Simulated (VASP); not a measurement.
# La2O3 (A-type lanthanum oxide) (P-3m1) in VASP: single point with PBE

Aim: the single point of La2O3 (A-type lanthanum oxide) with PBE.

All numbers are computed with VASP 6.6.1; they aren't measurements. Logs are shortened: lines on timing, memory, paths and dates and some standing lists are left out, and cuts for length are marked.

### Step 1. The cell of the first run

It takes space group P-3m1 (No. 164, trigonal). Conventional cell: a = 3.938 Å, b = 3.938 Å, c = 6.136 Å, α = 90.00°, β = 90.00°, γ = 120.00°. Within 3.1 Å of La (site symmetry 3m) lie 7 O at 2.37 to 2.73 Å. O (site symmetry 3m) has 4 La at 2.37 to 2.45 Å and 6 O at 2.89 to 3.14 Å within 3.2 Å. O (site symmetry -3m) has 6 La at 2.73 Å and 6 O at 3.14 Å within 3.6 Å.

### Step 2. Single point, PBE

Contents of INCAR:

```
PREC = Accurate
ENCUT = 600
EDIFF = 1E-6
ISMEAR = 0
SIGMA = 0.01
LREAL = False
LASPH = True
NELM = 200
ALGO = Normal
ISIF = 2
LWAVE = False
LCHARG = False
GGA = PE
NBANDS = 28
GGA_COMPAT = False
LMAXMIX = 6
```

Contents of KPOINTS:

```
regular mesh
0
Gamma
  6 6 4
```

Contents of POSCAR:

```
La2O3
1.0
    3.9380000000      0.0000000000      0.0000000000
   -1.9690000000      3.4104080401      0.0000000000
    0.0000000000      0.0000000000      6.1360000000
La O
2 3
Direct
    0.3333333333      0.6666666667      0.2465857504
    0.6666666667      0.3333333333      0.7534142496
    0.3333333333      0.6666666667      0.6459148707
    0.6666666667      0.3333333333      0.3540851293
    0.0000000000      0.0000000000      0.0000000000
```

Potentials or basis: VASP PAW PBE potentials, release 64 (La, O).

Launch:

```bash
cat potpaw_PBE.64/La/POTCAR potpaw_PBE.64/O/POTCAR > POTCAR
mpirun -np 1 vasp_std > vasp.out
```

OUTCAR:

```text
PREC = Accurate
   ENCUT = 600
   EDIFF = 1E-6
   ISMEAR = 0
   LREAL = False
   LASPH = True
   NELM = 200
   ISIF = 2
   GGA = PE

 ion  position               nearest neighbor table
   1  0.333  0.667  0.247-   4 2.37   4 2.37   4 2.37   3 2.45   5 2.73   5 2.73   5 2.73
   2  0.667  0.333  0.753-   3 2.37   3 2.37   3 2.37   4 2.45   5 2.73   5 2.73   5 2.73
   3  0.333  0.667  0.646-   2 2.37   2 2.37   2 2.37   1 2.45
   4  0.667  0.333  0.354-   1 2.37   1 2.37   1 2.37   2 2.45
   5  0.000  0.000  0.000-   1 2.73   2 2.73   1 2.73   2 2.73   2 2.73   1 2.73

  LATTYP: Found a hexagonal cell.
 ALAT       =     3.9380000000
 C/A-ratio  =     1.5581513459

  Lattice vectors:

 A1 = (   3.9380000000,   0.0000000000,   0.0000000000)
 A2 = (  -1.9690000000,   3.4104080401,   0.0000000000)
 A3 = (   0.0000000000,   0.0000000000,   6.1360000000)

Analysis of symmetry for initial positions (statically):
=====================================================================
 Subroutine PRICEL returns:
 Original cell was already a primitive cell.

 Routine SETGRP: Setting up the symmetry group for a
 hexagonal supercell.

 Subroutine GETGRP returns: Found 12 space group operations
 (whereof 12 operations were pure point group operations)
 out of a pool of 24 trial point group operations.

The static configuration has the point symmetry D_3d.

Analysis of symmetry for dynamics (positions and initial velocities):
=====================================================================
 Subroutine PRICEL returns:
 Original cell was already a primitive cell.

 Routine SETGRP: Setting up the symmetry group for a
 hexagonal supercell.

 Subroutine GETGRP returns: Found 12 space group operations
 (whereof 12 operations were pure point group operations)
 out of a pool of 24 trial point group operations.

The dynamic configuration has the point symmetry D_3d.

 Subroutine INISYM returns: Found 12 space group operations
 (whereof 12 operations are pure point group operations),
 and found     1 'primitive' translations

----------------------------------------------------------------------------------------

                                     Primitive cell

[... 91 lines left out ...]
   LSORBIT =      F    spin-orbit coupling
   LASPH  =      T    aspherical Exc in radial PAW
   ENCUT  =  600.0 eV  44.10 Ry    6.64 a.u.   7.87  7.87 12.26*2*pi/ulx,y,z
   NELM   =    200;   NELMIN=  2; NELMDL= -5     # of ELM steps
   EDIFF  = 0.1E-05   stopping-criterion for ELM
   LREAL  =      F    real-space projection
   EDIFFG = 0.1E-04   stopping-criterion for IOM
   NSW    =      0    number of steps for IOM
   IBRION =     -1    ionic relax: 0-MD 1-quasi-New 2-CG
   NFREE  =      0    steps in history (QN), initial steepest desc. (CG)
   ISIF   =      2    stress and relaxation
   ISYM   =      2    0-nonsym 1-usesym 2-fastsym
   POTIM  = 0.5000    time-step for ionic-motion
   TEBEG  =    0.0;   TEEND  =   0.0 temperature during run
   PSTRESS=    0.0 pullay stress
   NELECT =      40.0000    total number of electrons
   NUPDOWN=      -1.0000    fix difference up-down
   EMIN   =  10.00;   EMAX   =-10.00  energy-range for DOS
   EFERMI =   0.00;   METHOD = LEGACY
   ISMEAR =     0;   SIGMA  =   0.01  broadening in eV -4-tet -1-fermi 0-gaus
   EFERMI_NEDOS =   21; number of points for ismear=-14 and -15
   IALGO  =     38    algorithm
   IMIX   =      4    mixing-type and parameters
     AMIX     =   0.40;   BMIX     =  1.00
     AMIX_MAG =   1.60;   BMIX_MAG =  1.00
  volume/ion in A,a.u.               =      16.48       111.22
  Fermi-wavevector in a.u.,A,eV,Ry     =   1.286587  2.431296 22.521793  1.655305
  Thomas-Fermi vector in A             =   2.418652
   LORBIT       =      0    0 simple, 1 ext, 2 COOP (PROOUT), +10 PAW based schemes
   GGA     = PE    functional components
   LHFCALC =     F    Hartree Fock is set to
   AEXX    =    0.0000 exact exchange contribution
   IVDW    =     0    specifies the selected vdW correction
   LEPSILON=     F    determine dielectric tensor
   LRPA    =     F    only Hartree local field effects (RPA)
 non-spin polarized calculation
 Gauss-broadening in eV      SIGMA  =   0.01
  energy-cutoff  :      600.00
  volume of cell :       82.41
 maximum number of plane-waves:      2776
   NGX = 15   NGY = 15   NGZ = 25

 number of electron      39.9999999 magnetization

 Free energy of the ion-electron system (eV)
  ---------------------------------------------------
  ext. energy  EPLUGINS =         0.00000000
  ---------------------------------------------------
  free energy    TOTEN  =       -41.83046580 eV

  energy without entropy =      -41.83046580  energy(sigma->0) =      -41.83046580

 E-fermi :   5.9838     XC(G=0): -10.4344

 val. band max:        5.9036110937   @ k =   0.5000   0.0000   0.5000
 cond. band min:       9.7566425023   @ k =   0.5000   0.0000   0.0000
 fundamental gap:      3.8530314086
 Fermi energy:         5.9838164787

 k-point     1 :       0.0000    0.0000    0.0000
  band No.  band energies     occupation
      1     -23.9406      2.00000
      2     -23.7066      2.00000
      3     -11.0094      2.00000
      4      -9.7717      2.00000
      5      -9.3200      2.00000
      6      -7.4069      2.00000
[... 733 lines left out ...]
     27      11.2482      0.00000
     28      11.2848      0.00000

------------------------ aborting loop because EDIFF is reached ----------------------------------------

  FORCE on cell =-STRESS in cart. coord.  units (eV):
  Direction    XX          YY          ZZ          XY          YZ          ZX
  --------------------------------------------------------------------------------------
  -------------------------------------------------------------------------------------
  Total        0.2201479      0.2201479      0.4243358      0.0000000      0.0000000      0.0000000
  in kB        4.2801369      4.2801369      8.2499801      0.0000000      0.0000000      0.0000000
  external PRESSURE =       5.6034180 kB  Pullay stress =       0.0000000 kB

 VOLUME and BASIS-vectors are now :
 -----------------------------------------------------------------------------
  energy-cutoff  :      600.00
  volume of cell :       82.41
      direct lattice vectors                 reciprocal lattice vectors
     3.938000000  0.000000000  0.000000000     0.253936008  0.146610023  0.000000000
    -1.969000000  3.410408040  0.000000000     0.000000000  0.293220045  0.000000000
     0.000000000  0.000000000  6.136000000     0.000000000  0.000000000  0.162972621

 POSITION                                       TOTAL-FORCE (eV/Angst)
 -----------------------------------------------------------------------------------
     -0.00000      2.27361      1.51305        -0.000000      0.000000      0.013975
      1.96900      1.13680      4.62295         0.000000      0.000000     -0.013975
     -0.00000      2.27361      3.96333         0.000000      0.000000      0.004082
      1.96900      1.13680      2.17267        -0.000000     -0.000000     -0.004082
      0.00000      0.00000      0.00000        -0.000000      0.000000      0.000000
 -----------------------------------------------------------------------------------
    total drift:                               -0.000000      0.000000      0.000000

  FREE ENERGIE OF THE ION-ELECTRON SYSTEM (eV)
  ---------------------------------------------------
  free  energy   TOTEN  =       -41.8304657991 eV

  energy  without entropy=      -41.8304657991  energy(sigma->0) =      -41.83046580
```

stdout:

```text
POSCAR found type information on POSCAR LaO
 POSCAR found :  2 types and       5 ions
 scaLAPACK will be used
 LDA part: xc-table for (Slater+PW92), standard interpolation
 POSCAR, INCAR and KPOINTS ok, starting setup
 FFT: planning ... GRIDC
 FFT: planning ... GRID_SOFT
 FFT: planning ... GRID
 WAVECAR not read
 entering main loop
```

It took 59 s on 1 thread of Intel Xeon 8481C, shared host; peak memory 0.26 GiB.

Results:

```
Free energy            : -41.8305 eV
Pressure               : 0.6 GPa
Largest force          : 0.014 eV/Å
Band gap on the k mesh : 3.85 eV (least direct gap 3.98 eV)
```

Forces in eV/Å, atoms in the order of the input:
```
La   0.000  0.000  0.014
La   0.000  0.000 -0.014
O    0.000  0.000  0.004
O    0.000  0.000 -0.004
O    0.000  0.000  0.000
```

Stress tensor (GPa, compression positive):
```
0.43 0.00 0.00
0.00 0.43 0.00
0.00 0.00 0.82
```

Caveat: spin-orbit coupling is left out, which moves the levels of the heavy elements. A k mesh can miss the band edges.
